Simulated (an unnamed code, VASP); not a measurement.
**Te in VASP and in the unnamed code**

```xyz
3
Lattice="6.2759 0.0000 0.0000 -3.1380 5.4351 0.0000 0.0000 0.0000 5.5390" Properties=species:S:1:pos:R:3 pbc="T T T"
Te   -2.0405    5.4351    1.8463
Te    5.7272    0.9505    3.6927
Te    2.5892    4.4846    0.0000
```

Alike in both runs: task single point; functional RPBE; k mesh 5 × 5 × 5; occupations fermi-dirac, width 0.05 eV; no spin polarisation.

|  | VASP | unnamed code |
| --- | --- | --- |
| version | VASP 6.6.1 | unnamed code |
| potentials or method | VASP PAW PBE potentials, release 64 (Te) | plane waves (420 eV) with PAW, scalar-relativistic |
| plane-wave cutoff (eV) | 500 | 420 |
| valence electrons in the cell | 18 | 48 |

The unnamed code gave:

* pressure (GPa): 2.9
* traceless stress, the component that is largest in VASP (GPa): 1.35

Which values does VASP return?

Pressure (GPa): 3.0; traceless stress, the component that is largest in VASP (GPa): 1.34.

VASP's potentials were made for PBE, not for RPBE. VASP's potentials hold 18 valence electrons a cell and the unnamed code's 48, so a difference there can come from the potentials and not from the codes.

Spin-orbit coupling is off throughout.
